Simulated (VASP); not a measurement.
# InBiSe4 (P2/m) in VASP: single point with PBE

Aim: the single point of InBiSe4 with PBE.

Everything below comes from runs of VASP 6.6.1. Logs are shortened: lines on timing, memory, paths and dates and some standing lists are left out, and cuts for length are marked.

**1. The cell of the first run**

The structure is monoclinic, space group P2/m (No. 10). Conventional cell: a = 6.488 Å, b = 4.020 Å, c = 6.738 Å, α = 90.00°, β = 90.42°, γ = 90.00°. Within 3.6 Å of In (site symmetry 2/m) lie 6 Se at 2.74 to 2.80 Å. Bi (site symmetry 2/m) has 6 Se at 2.86 to 2.88 Å and 4 In at 3.92 Å and 2 Bi at 4.02 Å within 4.1 Å. Within 4.1 Å of Se (site symmetry m) lie 2 In at 2.80 Å and 1 Bi at 2.86 Å and 12 Se at 3.77 to 4.07 Å. Within 3.6 Å of Se (site symmetry m) lie 1 In at 2.74 Å and 2 Bi at 2.88 Å.

The cell was generated, and may not be a known phase.

**2. Single point, PBE**

INCAR

```
SYSTEM = InBiSe4
  ALGO = Normal
  EDIFF = 1E-6
  ENCUT = 500
  GGA = PE
  GGA_COMPAT = .False.
  ISIF = 2
  ISMEAR = 0
  LASPH = .True.
  LCHARG = .False.
  LREAL = .False.
  LWAVE = .False.
  NBANDS = 35
  NELM = 120
  PREC = Accurate
  SIGMA = 0.15
```

KPOINTS

```
k-points
0
Gamma
  2 3 2
  0 0 0
```

POSCAR

```
InBiSe4
1.0
    6.4884288730      0.0000000000     -0.0028643628
    0.0000000000      4.0198316610      0.0000000000
   -0.0462075038      0.0000000000      6.7379478323
In Bi Se
1 1 4
Direct
    0.0000000000      0.5000000000      0.5000000000
    0.0000000000      0.0000000000      0.0000000000
    0.7449197661      0.0000000000      0.6520771505
    0.2587979423      0.5000000000      0.8233967866
    0.7412020577      0.5000000000      0.1766032134
    0.2550802339      0.0000000000      0.3479228495
```

Potentials or basis: VASP PAW PBE potentials, release 64 (In_d, Bi_d, Se).

Started as:

```
$ cat potpaw_PBE.64/In_d/POTCAR potpaw_PBE.64/Bi_d/POTCAR potpaw_PBE.64/Se/POTCAR > POTCAR
$ mpirun -np 1 vasp_std > vasp.out
```

OUTCAR:

```text
SYSTEM = InBiSe4
   EDIFF = 1E-6
   ENCUT = 500
   GGA = PE
   ISIF = 2
   ISMEAR = 0
   LASPH = .True.
   LREAL = .False.
   NELM = 120
   PREC = Accurate

 ion  position               nearest neighbor table
   1  0.000  0.500  0.500-   4 2.74   5 2.74   3 2.80   6 2.80   3 2.80   6 2.80   2 3.92   2 3.92
                             2 3.92   2 3.92
   2  0.000  0.000  0.000-   3 2.86   6 2.86   5 2.88   4 2.88   4 2.88   5 2.88   1 3.92   1 3.92
                             1 3.92   1 3.92
   3  0.745  0.000  0.652-   1 2.80   1 2.80   2 2.86
   4  0.259  0.500  0.823-   1 2.74   2 2.88   2 2.88
   5  0.741  0.500  0.177-   1 2.74   2 2.88   2 2.88
   6  0.255  0.000  0.348-   1 2.80   1 2.80   2 2.86

  LATTYP: Found a simple monoclinic cell.
 ALAT       =     6.4884295052
 B/A-ratio  =     0.6195384658
 C/A-ratio  =     1.0384803080
 COS(beta)  =    -0.0072990855

  Lattice vectors:

 A1 = (   6.4884288730,   0.0000000000,  -0.0028643628)
 A2 = (   0.0000000000,   4.0198316610,   0.0000000000)
 A3 = (  -0.0462075038,   0.0000000000,   6.7379478323)

Analysis of symmetry for initial positions (statically):
=====================================================================
 Subroutine PRICEL returns:
 Original cell was already a primitive cell.

 Routine SETGRP: Setting up the symmetry group for a
 simple monoclinic supercell.

 Subroutine GETGRP returns: Found  4 space group operations
 (whereof  4 operations were pure point group operations)
 out of a pool of  4 trial point group operations.

The static configuration has the point symmetry C_2h.

Analysis of symmetry for dynamics (positions and initial velocities):
=====================================================================
 Subroutine PRICEL returns:
 Original cell was already a primitive cell.

 Routine SETGRP: Setting up the symmetry group for a
 simple monoclinic supercell.

 Subroutine GETGRP returns: Found  4 space group operations
 (whereof  4 operations were pure point group operations)
 out of a pool of  4 trial point group operations.

The dynamic configuration has the point symmetry C_2h.

 Subroutine INISYM returns: Found  4 space group operations
 (whereof  4 operations are pure point group operations),
 and found     1 'primitive' translations

----------------------------------------------------------------------------------------

                                     Primitive cell

  volume of cell :     175.7413

  direct lattice vectors                    reciprocal lattice vectors
     6.488428873  0.000000000 -0.002864363     0.154120982  0.000000000  0.001056931
     0.000000000  4.019831661  0.000000000     0.000000000  0.248766636  0.000000000
    -0.046207504  0.000000000  6.737947832     0.000065518  0.000000000  0.148413590

  length of vectors
     6.488429505  4.019831661  6.738106271     0.154124606  0.248766636  0.148413605

  position of ions in fractional coordinates (direct lattice)
     1.000000000  0.500000000  0.500000000
     0.000000000  0.000000000  0.000000000
     0.744919766  0.000000000  0.652077150
     0.258797942  0.500000000  0.823396787
     0.741202058  0.500000000  0.176603213
     0.255080234  0.000000000  0.347922850

  ion indices of the primitive-cell ions
   primitive index   ion index
                 1           1
                 2           2
                 3           3
                 4           4
                 5           5
                 6           6

----------------------------------------------------------------------------------------

 KPOINTS: k-points

Automatic generation of k-mesh.
 Grid dimensions read from file:
 generate k-points for:    2    3    2

 Generating k-lattice:

  Cartesian coordinates                     Fractional coordinates (reciprocal lattice)
     0.077060491  0.000000000  0.000528465     0.500000000  0.000000000 -0.000000000
     0.000000000  0.082922212  0.000000000     0.000000000  0.333333333  0.000000000
     0.000032759  0.000000000  0.074206795     0.000000000  0.000000000  0.500000000

  Length of vectors
     0.077062303  0.082922212  0.074206802

  Shift w.r.t. Gamma in fractional coordinates (k-lattice)
     0.000000000  0.000000000  0.000000000

 Subroutine IBZKPT returns following result:
 ===========================================

 Found      8 irreducible k-points:

 Following reciprocal coordinates:
            Coordinates               Weight
  0.000000  0.000000  0.000000      1.000000
  0.500000  0.000000  0.000000      1.000000
  0.000000  0.333333  0.000000      2.000000
  0.500000  0.333333  0.000000      2.000000
 -0.000000  0.000000  0.500000      1.000000
  0.500000  0.000000  0.500000      1.000000
 -0.000000  0.333333  0.500000      2.000000
  0.500000  0.333333  0.500000      2.000000
   k-points           NKPTS =      8   k-points in BZ     NKDIM =      8   number of bands    NBANDS=     35
   number of dos      NEDOS =    301   number of ions     NIONS =      6
   total plane-waves  NPLWV =  72000
   dimension x,y,z NGX =    48 NGY =   30 NGZ =   50
   dimension x,y,z NGXF=    96 NGYF=   60 NGZF=  100
   ions per type =               1   1   4
   NGX,Y,Z   is equivalent  to a cutoff of  12.30, 12.41, 12.34 a.u.
   NGXF,Y,Z  is equivalent  to a cutoff of  24.60, 24.81, 24.67 a.u.
 SYSTEM =  InBiSe4
   PREC   = accura    normal or accurate (medium, high low for compatibility)
   ISTART =      0    job   : 0-new  1-cont  2-samecut
   ICHARG =      2    charge: 1-file 2-atom 10-const
   ISPIN  =      1    spin polarized calculation?
   LNONCOLLINEAR =      F non collinear calculations
   LSORBIT =      F    spin-orbit coupling
   LASPH  =      T    aspherical Exc in radial PAW
   ENCUT  =  500.0 eV  36.75 Ry    6.06 a.u.  11.83  7.33 12.29*2*pi/ulx,y,z
   NELM   =    120;   NELMIN=  2; NELMDL= -5     # of ELM steps
   EDIFF  = 0.1E-05   stopping-criterion for ELM
   LREAL  =      F    real-space projection
   EDIFFG = 0.1E-04   stopping-criterion for IOM
   NSW    =      0    number of steps for IOM
   IBRION =     -1    ionic relax: 0-MD 1-quasi-New 2-CG
   NFREE  =      0    steps in history (QN), initial steepest desc. (CG)
   ISIF   =      2    stress and relaxation
   ISYM   =      2    0-nonsym 1-usesym 2-fastsym
   POTIM  = 0.5000    time-step for ionic-motion
   TEBEG  =    0.0;   TEEND  =   0.0 temperature during run
   PSTRESS=    0.0 pullay stress
   NELECT =      52.0000    total number of electrons
   NUPDOWN=      -1.0000    fix difference up-down
   EMIN   =  10.00;   EMAX   =-10.00  energy-range for DOS
   EFERMI =   0.00;   METHOD = LEGACY
   ISMEAR =     0;   SIGMA  =   0.15  broadening in eV -4-tet -1-fermi 0-gaus
   EFERMI_NEDOS =   21; number of points for ismear=-14 and -15
   IALGO  =     38    algorithm
   IMIX   =      4    mixing-type and parameters
     AMIX     =   0.40;   BMIX     =  1.00
     AMIX_MAG =   1.60;   BMIX_MAG =  1.00
  volume/ion in A,a.u.               =      29.29       197.66
  Fermi-wavevector in a.u.,A,eV,Ry     =   1.090899  2.061501 16.191769  1.190061
  Thomas-Fermi vector in A             =   2.227133
   LORBIT       =      0    0 simple, 1 ext, 2 COOP (PROOUT), +10 PAW based schemes
   GGA     = PE    functional components
   LHFCALC =     F    Hartree Fock is set to
   AEXX    =    0.0000 exact exchange contribution
   IVDW    =     0    specifies the selected vdW correction
   LEPSILON=     F    determine dielectric tensor
   LRPA    =     F    only Hartree local field effects (RPA)
 non-spin polarized calculation
 Gauss-broadening in eV      SIGMA  =   0.15
  energy-cutoff  :      500.00
  volume of cell :      175.74
 maximum number of plane-waves:      4492
 NGX is ok and might be reduce to    48

 number of electron      51.9999997 magnetization

 Free energy of the ion-electron system (eV)
  ---------------------------------------------------
  ext. energy  EPLUGINS =         0.00000000
  ---------------------------------------------------
  free energy    TOTEN  =       -21.22611194 eV

  energy without entropy =      -21.14566771  energy(sigma->0) =      -21.18588983

 E-fermi :   2.9418     XC(G=0):  -8.9761

 val. band max:        2.9399935617   @ k =  -0.0000   0.0000   0.5000
 cond. band min:       2.9488981590   @ k =   0.5000   0.0000   0.0000
 fundamental gap:      0.0089045973
 Fermi energy:         2.9418038630

 k-point     1 :       0.0000    0.0000    0.0000
  band No.  band energies     occupation
      1     -19.6820      2.00000
      2     -19.6626      2.00000
      3     -19.6564      2.00000
      4     -19.6490      2.00000
      5     -19.6380      2.00000
      6     -11.0678      2.00000
[... 27 lines left out ...]
     34       8.9285      0.00000
     35       9.8121      0.00000

 k-point     2 :       0.5000    0.0000    0.0000
  band No.  band energies     occupation
      1     -19.6820      2.00000
      2     -19.6626      2.00000
      3     -19.6564      2.00000
      4     -19.6490      2.00000
      5     -19.6381      2.00000
      6     -11.0691      2.00000
[... 27 lines left out ...]
     34       9.0006      0.00000
     35       9.3785      0.00000

 k-point     3 :       0.0000    0.3333    0.0000
  band No.  band energies     occupation
      1     -19.6755      2.00000
      2     -19.6701      2.00000
      3     -19.6523      2.00000
      4     -19.6460      2.00000
      5     -19.6387      2.00000
      6     -11.0469      2.00000
[... 27 lines left out ...]
     34      10.0585      0.00000
     35      10.1990      0.00000
[... 115 lines left out ...]
 k-point     7 :      -0.0000    0.3333    0.5000
  band No.  band energies     occupation
      1     -19.6756      2.00000
      2     -19.6701      2.00000
      3     -19.6523      2.00000
      4     -19.6460      2.00000
      5     -19.6387      2.00000
      6     -11.0597      2.00000
[... 27 lines left out ...]
     34       8.9790      0.00000
     35       9.2366      0.00000

 k-point     8 :       0.5000    0.3333    0.5000
  band No.  band energies     occupation
      1     -19.6756      2.00000
      2     -19.6701      2.00000
      3     -19.6523      2.00000
      4     -19.6460      2.00000
      5     -19.6387      2.00000
      6     -11.0648      2.00000
[... 27 lines left out ...]
     34       9.2325      0.00000
     35       9.4429      0.00000

------------------------ aborting loop because EDIFF is reached ----------------------------------------

  FORCE on cell =-STRESS in cart. coord.  units (eV):
  Direction    XX          YY          ZZ          XY          YZ          ZX
  --------------------------------------------------------------------------------------
  -------------------------------------------------------------------------------------
  Total        0.0401726      0.6393934     -0.1022922      0.0000000      0.0000000     -0.0201776
  in kB        0.3662404      5.8291465     -0.9325654      0.0000000      0.0000000     -0.1839530
  external PRESSURE =       1.7542738 kB  Pullay stress =       0.0000000 kB

 VOLUME and BASIS-vectors are now :
 -----------------------------------------------------------------------------
  energy-cutoff  :      500.00
  volume of cell :      175.74
      direct lattice vectors                 reciprocal lattice vectors
     6.488428873  0.000000000 -0.002864363     0.154120982  0.000000000  0.001056931
     0.000000000  4.019831661  0.000000000     0.000000000  0.248766636  0.000000000
    -0.046207504  0.000000000  6.737947832     0.000065518  0.000000000  0.148413590

 POSITION                                       TOTAL-FORCE (eV/Angst)
 -----------------------------------------------------------------------------------
     -0.02310      2.00992      3.36897        -0.000000      0.000000     -0.000000
      0.00000      0.00000      0.00000        -0.000000      0.000000     -0.000000
      4.80323      0.00000      4.39153        -0.026564      0.000000      0.002392
      1.64114      2.00992      5.54726         0.018368     -0.000000      0.017561
      4.80108      2.00992      1.18782        -0.018368      0.000000     -0.017561
      1.63899      0.00000      2.34356         0.026564      0.000000     -0.002392
 -----------------------------------------------------------------------------------
    total drift:                                0.000000      0.000000     -0.000000

  FREE ENERGIE OF THE ION-ELECTRON SYSTEM (eV)
  ---------------------------------------------------
  free  energy   TOTEN  =       -21.2261119429 eV

  energy  without entropy=      -21.1456677081  energy(sigma->0) =      -21.18588983
```

Run time: 55 s. Hardware: 1 thread of Intel Xeon (Emerald Rapids), shared host; peak memory 0.28 GiB.

Results:

```
Free energy            : -21.2261 eV
Pressure               : 0.2 GPa
Largest force          : 0.027 eV/Å
Band gap on the k mesh : zero (bands 26 and 27 overlap by 0.09 eV)
```

Forces on the atoms (eV/Å):
```
In   0.000  0.000  0.000
Bi   0.000  0.000  0.000
Se  -0.027  0.000  0.002
Se   0.018  0.000  0.018
Se  -0.018  0.000 -0.018
Se   0.027  0.000 -0.002
```

Caveat: the k points lie up to 0.52 Å⁻¹ apart; spin-orbit coupling is left out, which moves the levels of the heavy elements; this functional lacks dispersion, which binds layers or chains, so the pressure and a relaxed spacing across them are unreliable.
